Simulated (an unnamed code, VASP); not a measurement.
Two plane-wave programs on Rh

```
CELL_PARAMETERS angstrom
2.42653 0.12310 0.00000
-0.28935 2.41236 0.00000
0.00000 0.00000 23.80000
ATOMIC_POSITIONS crystal
Rh 0.50000 0.50000 0.29412
```

Alike in both runs: functional PBE; k mesh 22 × 22 × 1; occupations gaussian, width 0.1 eV; collinear spin.

The unnamed code relaxed the structure, and its values are those at the end. VASP's run is a single point on that final structure, the one shown.

|  | VASP | unnamed code |
| --- | --- | --- |
| version | VASP 6.6.1 | unnamed code |
| potentials or method | VASP PAW PBE potentials, release 64 (Rh_pv) | scalar-relativistic, plane waves, PAW |
| plane-wave cutoff (eV) | 520 | 420 |
| valence electrons in the cell | 15 | 17 |

|  | VASP | unnamed code | unnamed code less VASP |
| --- | --- | --- | --- |
| gap on the k mesh at the Fermi level (eV) | none | none | - |
| net moment per atom (μB) | 0.00 | 0.00 | 0.000 |

A gap of «none» marks a metal or a gap that the smearing closes. With one functional, cell and mesh, what is left measures potentials, basis and numerics. VASP's potentials hold 15 valence electrons a cell and the unnamed code's 17, so a difference there can come from the potentials and not from the codes. The unnamed code's warnings: seeded moment not kept.

How long it took:

- unnamed code: 219 s of wall time on 1 thread of an Arm Neoverse V2, started by `dft run input.yaml --threads 1 --pin off --max-ram 2048MiB --backend cpu --events-out ev --progress --plain --runs-dir out`.

Each run was timed once on a shared host, so it is rough. The unnamed code's time covers its whole relaxation, of 5 steps. The unnamed code was a development build.
